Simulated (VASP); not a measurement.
MgZrH4: single point with PBE

Crystal: MgZrH4.

```xyz
6
Lattice="0.0000 2.7357 4.9372 2.7374 0.0000 4.9372 2.7374 2.7357 0.0000" Properties=species:S:1:pos:R:3 pbc="T T T"
Mg    2.7374    2.7357    1.8041
Zr    2.7374    2.7357    6.7167
H     4.1061    4.1035    5.6791
H     1.3687    1.3678    0.7419
H     1.3687    1.3678    2.8064
H     4.1061    4.1035    7.7435
```

The cell was generated, and may not be a known phase.

```json
{"Program": "VASP 6.6.1", "Task": "single point", "Functional": "PBE", "Potentials or basis": "VASP PAW PBE potentials, release 64 (Mg, Zr_sv, H)", "Cutoff": "600 eV", "k mesh": "3 × 3 × 3", "Occupations": "gaussian, width 0.15 eV", "Spin": "no spin polarisation", "Dipole correction": "no", "Further INCAR settings": "ALGO = Normal; EDIFF = 1e-06; NBANDS = 18"}
```

* Pressure: 0.2 GPa
* Largest force: 0.080 eV/Å
* Band gap on the k mesh: zero (bands 9 and 10 overlap by 0.10 eV)

Forces on the atoms (eV/Å):
```
Mg   0.000  0.000 -0.046
Zr   0.000  0.000 -0.080
H    0.000  0.000  0.030
H    0.000  0.000  0.030
H    0.000  0.000  0.032
H    0.000  0.000  0.032
```

Stress tensor (GPa, compression positive):
```
0.04 0.00 0.00
0.00 0.18 0.00
0.00 0.00 0.33
```

Levels at points of the mesh, in eV from the Fermi level:
```
           k point  band 6  band 7  band 8  band 9  band 10  band 11  band 12  band 13
(0.00, 0.00, 0.00)   -5.48   -3.67   -0.88   -0.86     0.56     0.56     0.92     4.33
```

It took 26 s on 1 thread of Intel Xeon 8481C, with other jobs on the host, peak memory 0.25 GiB.

Caveat: the k points lie up to 0.58 Å⁻¹ apart.
